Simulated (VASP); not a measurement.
# MoH3 (P6/mmm) in VASP: further runs

Runs on MoH3. Level: PBE. Tasks: relaxation of cell and atoms, single point.

Program: VASP 6.6.1. These are calculated values, not measurements. Logs are shortened: lines on timing, memory, paths and dates and some standing lists are left out, and cuts for length are marked.

**1. The cell of the first run**

Symmetry: P6/mmm, No. 191, hexagonal system. Conventional cell: a = 3.558 Å, b = 3.558 Å, c = 4.271 Å, α = 90.00°, β = 90.00°, γ = 120.00°. H (site symmetry mmm) has 4 H at 1.78 Å within 2.4 Å. Within 3.8 Å of Mo (site symmetry 6/mmm) lie 24 H at 2.78 to 3.75 Å and 6 Mo at 3.56 Å.

The cell was generated, and may not be a known phase.

**2. Relaxation of cell and atoms, PBE**

Input file INCAR:

```
PREC = Accurate ; ENCUT = 500
EDIFF = 1E-7 ; ISMEAR = 0
SIGMA = 0.15 ; LREAL = False
LASPH = True ; NELM = 120
ALGO = Normal ; ISIF = 3
LWAVE = False ; LCHARG = False
GGA = PE ; IBRION = 2
NSW = 36 ; EDIFFG = -0.08
GGA_COMPAT = False ; NELMIN = 4
```

Input file KPOINTS:

```
Automatic mesh
0
Gamma
  5 5 3
```

Input file POSCAR:

```
MoH3
1.0
    3.5577068200      0.0000000000      0.0000000000
   -1.7788534100      3.0810644800      0.0000000000
    0.0000000000      0.0000000000      4.2706229700
H Mo
3 1
Direct
    0.5000000000      0.0000000000      0.5000000000
    0.0000000000      0.5000000000      0.5000000000
    0.5000000000      0.5000000000      0.5000000000
    0.0000000000      0.0000000000      0.0000000000
```

Potentials or basis: VASP PAW PBE potentials, release 64 (H, Mo_sv).

Started as:

```
cat potpaw_PBE.64/H/POTCAR potpaw_PBE.64/Mo_sv/POTCAR > POTCAR
mpirun -np 1 vasp_std > vasp.out
```

OUTCAR:

```text
PREC = Accurate
   ENCUT = 500
   EDIFF = 1E-7
   ISMEAR = 0
   LREAL = False
   LASPH = True
   NELM = 120
   ISIF = 3
   GGA = PE
   IBRION = 2
   NSW = 36
   EDIFFG = -0.08
   NELMIN = 4

 ion  position               nearest neighbor table
   1  0.500  0.000  0.500-
   2  0.000  0.500  0.500-
   3  0.500  0.500  0.500-
   4  0.000  0.000  0.000-

  LATTYP: Found a hexagonal cell.
 ALAT       =     3.5577068200
 C/A-ratio  =     1.2003864248

  Lattice vectors:

 A1 = (   3.5577068200,   0.0000000000,   0.0000000000)
 A2 = (  -1.7788534100,   3.0810644800,   0.0000000000)
 A3 = (   0.0000000000,   0.0000000000,   4.2706229700)

Analysis of symmetry for initial positions (statically):
=====================================================================
 Subroutine PRICEL returns:
 Original cell was already a primitive cell.

 Routine SETGRP: Setting up the symmetry group for a
 hexagonal supercell.

 Subroutine GETGRP returns: Found 24 space group operations
 (whereof 24 operations were pure point group operations)
 out of a pool of 24 trial point group operations.

The static configuration has the point symmetry D_6h.

Analysis of symmetry for dynamics (positions and initial velocities):
=====================================================================
 Subroutine PRICEL returns:
 Original cell was already a primitive cell.

 Routine SETGRP: Setting up the symmetry group for a
 hexagonal supercell.

 Subroutine GETGRP returns: Found 24 space group operations
 (whereof 24 operations were pure point group operations)
 out of a pool of 24 trial point group operations.

The dynamic configuration has the point symmetry D_6h.

 Subroutine INISYM returns: Found 24 space group operations
 (whereof 24 operations are pure point group operations),
 and found     1 'primitive' translations

----------------------------------------------------------------------------------------

                                     Primitive cell

  volume of cell :      46.8125

  direct lattice vectors                    reciprocal lattice vectors
     3.557706820  0.000000000  0.000000000     0.281079935  0.162281576  0.000000000
    -1.778853410  3.081064480  0.000000000     0.000000000  0.324563152  0.000000000
     0.000000000  0.000000000  4.270622970     0.000000000  0.000000000  0.234157875

  length of vectors
     3.557706820  3.557706815  4.270622970     0.324563152  0.324563152  0.234157875

  position of ions in fractional coordinates (direct lattice)
     0.500000000  0.000000000  0.500000000
     0.000000000  0.500000000  0.500000000
     0.500000000  0.500000000  0.500000000
     0.000000000  0.000000000  0.000000000

  ion indices of the primitive-cell ions
   primitive index   ion index
                 1           1
                 2           2
                 3           3
                 4           4

----------------------------------------------------------------------------------------

 KPOINTS: Automatic mesh

Automatic generation of k-mesh.
 Grid dimensions read from file:
 generate k-points for:    5    5    3

 Generating k-lattice:

  Cartesian coordinates                     Fractional coordinates (reciprocal lattice)
     0.056215987  0.032456315  0.000000000     0.200000000  0.000000000  0.000000000
     0.000000000  0.064912630  0.000000000     0.000000000  0.200000000  0.000000000
     0.000000000  0.000000000  0.078052625     0.000000000  0.000000000  0.333333333

  Length of vectors
     0.064912630  0.064912630  0.078052625

  Shift w.r.t. Gamma in fractional coordinates (k-lattice)
     0.000000000  0.000000000  0.000000000

 Subroutine IBZKPT returns following result:
 ===========================================

 Found     10 irreducible k-points:

 Following reciprocal coordinates:
            Coordinates               Weight
  0.000000  0.000000  0.000000      1.000000
  0.200000  0.000000  0.000000      6.000000
  0.400000 -0.000000  0.000000      6.000000
  0.200000  0.200000  0.000000      6.000000
  0.400000  0.200000  0.000000      6.000000
  0.000000  0.000000  0.333333      2.000000
  0.200000  0.000000  0.333333     12.000000
  0.400000 -0.000000  0.333333     12.000000
  0.200000  0.200000  0.333333     12.000000
  0.400000  0.200000  0.333333     12.000000
   k-points           NKPTS =     10   k-points in BZ     NKDIM =     10   number of bands    NBANDS=     12
   number of dos      NEDOS =    301   number of ions     NIONS =      4
   total plane-waves  NPLWV =  25088
   dimension x,y,z NGX =    28 NGY =   28 NGZ =   32
   dimension x,y,z NGXF=    56 NGYF=   56 NGZF=   64
   ions per type =               3   1
   NGX,Y,Z   is equivalent  to a cutoff of  13.08, 13.08, 12.46 a.u.
   NGXF,Y,Z  is equivalent  to a cutoff of  26.17, 26.17, 24.91 a.u.
 SYSTEM =  unknown system
   PREC   = accura    normal or accurate (medium, high low for compatibility)
   ISTART =      0    job   : 0-new  1-cont  2-samecut
   ICHARG =      2    charge: 1-file 2-atom 10-const
   ISPIN  =      1    spin polarized calculation?
   LNONCOLLINEAR =      F non collinear calculations
   LSORBIT =      F    spin-orbit coupling
   LASPH  =      T    aspherical Exc in radial PAW
   ENCUT  =  500.0 eV  36.75 Ry    6.06 a.u.   6.49  6.49  7.79*2*pi/ulx,y,z
   NELM   =    120;   NELMIN=  4; NELMDL= -5     # of ELM steps
   EDIFF  = 0.1E-06   stopping-criterion for ELM
   LREAL  =      F    real-space projection
   EDIFFG = -.8E-01   stopping-criterion for IOM
   NSW    =     36    number of steps for IOM
   IBRION =      2    ionic relax: 0-MD 1-quasi-New 2-CG
   NFREE  =      1    steps in history (QN), initial steepest desc. (CG)
   ISIF   =      3    stress and relaxation
   ISYM   =      2    0-nonsym 1-usesym 2-fastsym
   POTIM  = 0.5000    time-step for ionic-motion
   TEBEG  =    0.0;   TEEND  =   0.0 temperature during run
   PSTRESS=    0.0 pullay stress
   NELECT =      17.0000    total number of electrons
   NUPDOWN=      -1.0000    fix difference up-down
   EMIN   =  10.00;   EMAX   =-10.00  energy-range for DOS
   EFERMI =   0.00;   METHOD = LEGACY
   ISMEAR =     0;   SIGMA  =   0.15  broadening in eV -4-tet -1-fermi 0-gaus
   EFERMI_NEDOS =   21; number of points for ismear=-14 and -15
   IALGO  =     38    algorithm
   IMIX   =      4    mixing-type and parameters
     AMIX     =   0.40;   BMIX     =  1.00
     AMIX_MAG =   1.60;   BMIX_MAG =  1.00
  volume/ion in A,a.u.               =      11.70        78.98
  Fermi-wavevector in a.u.,A,eV,Ry     =   1.167985  2.207171 18.560902  1.364188
  Thomas-Fermi vector in A             =   2.304477
   LORBIT       =      0    0 simple, 1 ext, 2 COOP (PROOUT), +10 PAW based schemes
   GGA     = PE    functional components
   LHFCALC =     F    Hartree Fock is set to
   AEXX    =    0.0000 exact exchange contribution
   IVDW    =     0    specifies the selected vdW correction
   LEPSILON=     F    determine dielectric tensor
   LRPA    =     F    only Hartree local field effects (RPA)
 conjugate gradient relaxation of ions
 non-spin polarized calculation
 Gauss-broadening in eV      SIGMA  =   0.15
  energy-cutoff  :      500.00
  volume of cell :       46.81
 maximum number of plane-waves:      1198
 NGX is ok and might be reduce to    28

--------------------------------------- Ionic step        1  -------------------------------------------

 number of electron      17.0000001 magnetization

 Free energy of the ion-electron system (eV)
  ---------------------------------------------------
  ext. energy  EPLUGINS =         0.00000000
  ---------------------------------------------------
  free energy    TOTEN  =       -13.61928268 eV

  energy without entropy =      -13.56676389  energy(sigma->0) =      -13.59302329

 E-fermi :   2.7983     XC(G=0):  -9.5900

 val. band max:        2.7910703013   @ k =   0.4000   0.2000   0.0000
 cond. band min:       2.8661747858   @ k =   0.2000   0.2000   0.0000
 fundamental gap:      0.0751044845
 Fermi energy:         2.7982625563

 k-point     1 :       0.0000    0.0000    0.0000
  band No.  band energies     occupation
      1     -58.4659      2.00000
      2     -32.5397      2.00000
      3     -32.3932      2.00000
      4     -32.3932      2.00000
      5      -5.4172      2.00000
      6       0.9429      2.00000
      7       2.2582      2.00000
      8       2.2582      2.00000
      9       3.4304      0.00000
     10       3.4304      0.00000
     11       5.9341      0.00000
     12       6.3102      0.00000
[... 240 lines left out ...]
  FREE ENERGIE OF THE ION-ELECTRON SYSTEM (eV)
  ---------------------------------------------------
  free  energy   TOTEN  =        18.4217919611 eV

  energy  without entropy=       18.4395969445  energy(sigma->0) =       18.43069445

 E-fermi :  10.3795     XC(G=0): -13.0444

 val. band max:       10.3443815071   @ k =   0.4000   0.2000   0.3333
 cond. band min:      10.6582698286   @ k =   0.2000   0.0000   0.3333
 fundamental gap:      0.3138883216
 Fermi energy:        10.3794577594

 k-point     1 :       0.0000    0.0000    0.0000
  band No.  band energies     occupation
      1     -50.5277      2.00000
      2     -24.3466      2.00000
      3     -24.3001      2.00000
      4     -24.3001      2.00000
      5      -3.0768      2.00000
      6       6.6586      2.00000
      7       7.9293      2.00000
      8       7.9293      2.00000
      9      12.5690      0.00000
     10      12.5690      0.00000
     11      18.7867      0.00000
     12      18.8624      0.00000
[... 121 lines left out ...]
 k-point    10 :       0.4000    0.2000    0.3333
  band No.  band energies     occupation
      1     -50.3840      2.00000
      2     -24.8678      2.00000
      3     -24.6818      2.00000
      4     -24.5755      2.00000
      5       1.0775      2.00000
      6       3.3128      2.00000
      7       8.0468      2.00000
      8       8.9680      2.00000
      9      10.3444      1.25913
     10      13.6744      0.00000
     11      14.9322      0.00000
     12      15.8175      0.00000

[... ionic steps 4 to 10 ...]

--------------------------------------- Ionic step       11  -------------------------------------------

 number of electron      17.0000000 magnetization

------------------------ aborting loop because EDIFF is reached ----------------------------------------

  FORCE on cell =-STRESS in cart. coord.  units (eV):
  Direction    XX          YY          ZZ          XY          YZ          ZX
  --------------------------------------------------------------------------------------
  -------------------------------------------------------------------------------------
  Total       -0.1399317     -0.1399317     -0.6476537      0.0000000      0.0000000     -0.0000000
  in kB       -9.5402353     -9.5402353    -44.1555895      0.0000000      0.0000000     -0.0000000
  external PRESSURE =     -21.0786867 kB  Pullay stress =       0.0000000 kB
[... 61 lines left out ...]
  energy  without entropy=      -18.6557731882  energy(sigma->0) =      -18.66540852

--------------------------------------- Ionic step       13  -------------------------------------------

 number of electron      17.0000001 magnetization

 Free energy of the ion-electron system (eV)
  ---------------------------------------------------
  ext. energy  EPLUGINS =         0.00000000
  ---------------------------------------------------
  free energy    TOTEN  =       -18.67692371 eV

  energy without entropy =      -18.65421501  energy(sigma->0) =      -18.66556936

 E-fermi :   9.6616     XC(G=0): -12.7609

 val. band max:        9.6151104456   @ k =   0.2000   0.2000   0.0000
 cond. band min:       9.7846683278   @ k =   0.0000   0.0000   0.3333
 fundamental gap:      0.1695578822
 Fermi energy:         9.6615788514

 k-point     1 :       0.0000    0.0000    0.0000
  band No.  band energies     occupation
      1     -51.3057      2.00000
      2     -25.1421      2.00000
      3     -25.1421      2.00000
      4     -25.1165      2.00000
      5      -3.2831      2.00000
      6       6.1874      2.00000
      7       7.2085      2.00000
      8       7.2085      2.00000
      9      11.6765      0.00000
     10      11.6765      0.00000
     11      17.6990      0.00000
     12      18.2428      0.00000
[... 164 lines left out ...]
  FREE ENERGIE OF THE ION-ELECTRON SYSTEM (eV)
  ---------------------------------------------------
  free  energy   TOTEN  =       -18.6769237093 eV

  energy  without entropy=      -18.6542150144  energy(sigma->0) =      -18.66556936

 reached required accuracy - stopping structural energy minimisation
```

Wall time 76 s (1 thread of Intel Xeon 8481C, shared host); peak memory 0.2 GiB.

Results:

- Free energy: -18.6769 eV
- Relaxed volume: 5.82 Å³/atom
- Relaxed cell: a = 3.034 Å, b = 3.034 Å, c = 2.922 Å, α = 90.00°, β = 90.00°, γ = 120.00°
- Space group after relaxing (to 0.1 Å): P6/mmm (No. 191)
- Pressure after relaxing: -0.1 GPa
- Band gap on the k mesh: zero (an odd number of electrons rules out a gap without spin polarisation)

Final structure:
```cif
data_structure
_symmetry_space_group_name_H-M 'P 1'
_symmetry_Int_Tables_number 1
_cell_length_a 3.0344
_cell_length_b 3.0344
_cell_length_c 2.9217
_cell_angle_alpha 90.000
_cell_angle_beta 90.000
_cell_angle_gamma 120.000
_cell_volume 23.30
loop_
_atom_site_label
_atom_site_type_symbol
_atom_site_fract_x
_atom_site_fract_y
_atom_site_fract_z
_atom_site_occupancy
H1 H 0.50000 0.00000 0.50000 1
H2 H 0.00000 0.50000 0.50000 1
H3 H 0.50000 0.50000 0.50000 1
Mo1 Mo 0.00000 0.00000 0.00000 1
```

Levels at points of the mesh, in eV from the Fermi level:
| k point | band 4 | band 5 | band 6 | band 7 | band 8 | band 9 | band 10 | band 11 | band 12 |
| --- | --- | --- | --- | --- | --- | --- | --- | --- | --- |
| (0.00, 0.00, 0.00) | -34.78 | -12.94 | -3.47 | -2.45 | -2.45 | 2.01 | 2.01 | 8.04 | 8.58 |

Caveat: the k points lie up to 0.72 Å⁻¹ apart in the final cell, too coarse for converged energies and pressures of a metal; the volume moved by over 15 % at a fixed basis, so the end points are rough; an odd number of electrons without spin polarisation forces a metal; a magnetic or distorted state may lie lower.

(Part 1 of 2 ends here.)

The gap in the log of VASP goes by the Fermi energy; the results here count the filled bands.